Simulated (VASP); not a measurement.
Set up this calculation in VASP 6.6.1, as the native input.

- Task: single point
- Functional: PBE
- Potentials or basis: VASP PAW PBE potentials, release 64 (B, As, H)
- Cutoff: 420 eV
- k mesh: 1 × 1 × 1
- Occupations: fermi-dirac, width 0.01 eV
- Spin: no spin polarisation
- Dipole correction: no
- Further INCAR settings: LREAL = Auto; ALGO = Normal; EDIFF = 1e-06; NBANDS = 85

The structure of B15As16H (a cell with a defect) lies in POSCAR:

```
B15As16H
1.0
   -4.8093417967      4.8093417967     -4.8093417967
    4.8093417967      4.8093417967      4.8093417967
    4.8093417967     -4.8093417967     -4.8093417967
B As H
15 16 1
Direct
    0.0024128651      0.0015389975      0.7508550075
   -0.0048382377      0.2490444853      0.4983304957
    0.0011593558      0.5018553695      0.2517662174
    0.0042318963      0.7526416167      0.0022516800
    0.2489570137     -0.0044718439      0.4981518782
    0.2480598042      0.2486246099      0.2438115608
    0.2546237842      0.5033584867      0.0047762236
    0.2513663878      0.7510040078      0.7521281965
    0.5016030632      0.0027044705      0.2507436736
    0.5027221952      0.2518679953     -0.0008133031
    0.5028379566      0.7562900494      0.5044490797
    0.7524058052      0.0044318675      0.0015524069
    0.7564044554      0.2547124275      0.7524545514
    0.7496610965      0.5028866210      0.5013383088
    0.7527083595      0.7533517792      0.2538532391
    0.0001439119      0.0007466334     -0.0022441234
    0.0053071867      0.2518373972      0.7522839004
    0.0021336410      0.5026552951      0.5025989119
    0.0010985671      0.7493011604      0.2502271112
    0.2527138892      0.0024715886      0.7515056458
    0.2280549143      0.2283784284      0.4772233163
    0.2518929032      0.5033001768      0.2547450192
    0.2538325560      0.7529166609      0.0024978187
    0.5030303469      0.0054553193      0.5013098483
    0.5020680034      0.2531992027      0.2516930763
    0.5056440764      0.5066537706      0.0102789538
    0.5055259731      0.7594671501      0.7548569379
    0.7489094457      0.0011223148      0.2502406362
    0.7532463901      0.2540419760      0.0018506072
    0.7599920242      0.5047082570      0.7563153606
    0.7522410107      0.7534137137      0.5036570311
    0.4083936734      0.4085645923      0.6551926209
```

One way to write it, as run:

INCAR

```
ALGO     = Normal         # electronic algorithm
EDIFF    = 1E-6           # SCF threshold, eV
ENCUT    = 420            # plane-wave cutoff, eV
GGA      = PE             # functional
GGA_COMPAT= F            
ISIF     = 2              # what is computed and relaxed
ISMEAR   = -1             # smearing method
LASPH    = T              # aspherical terms in the spheres
LCHARG   = F              # write CHGCAR
LREAL    = Auto         
LWAVE    = F              # write WAVECAR
NBANDS   = 85             # bands
NELM     = 120            # most SCF steps
PREC     = Accurate       # precision mode
SIGMA    = 0.01           # smearing width, eV
```

KPOINTS

```
k-points
0
Gamma
  1 1 1
```

Potentials or basis: VASP PAW PBE potentials, release 64 (B, As, H).

Command:

```console
$ cat potpaw_PBE.64/B/POTCAR potpaw_PBE.64/As/POTCAR potpaw_PBE.64/H/POTCAR > POTCAR
$ mpirun -np 1 vasp_gam > vasp.out
```

It gave:

```
Pressure      : 3.0 GPa
Largest force : 0.469 eV/Å
```

Caveat: the k points lie up to 0.92 Å⁻¹ apart, too coarse for converged energies, forces and pressures.

Wall time 86 s on 1 thread of Intel Xeon 8259CL (shared host), peak memory 0.4 GiB.
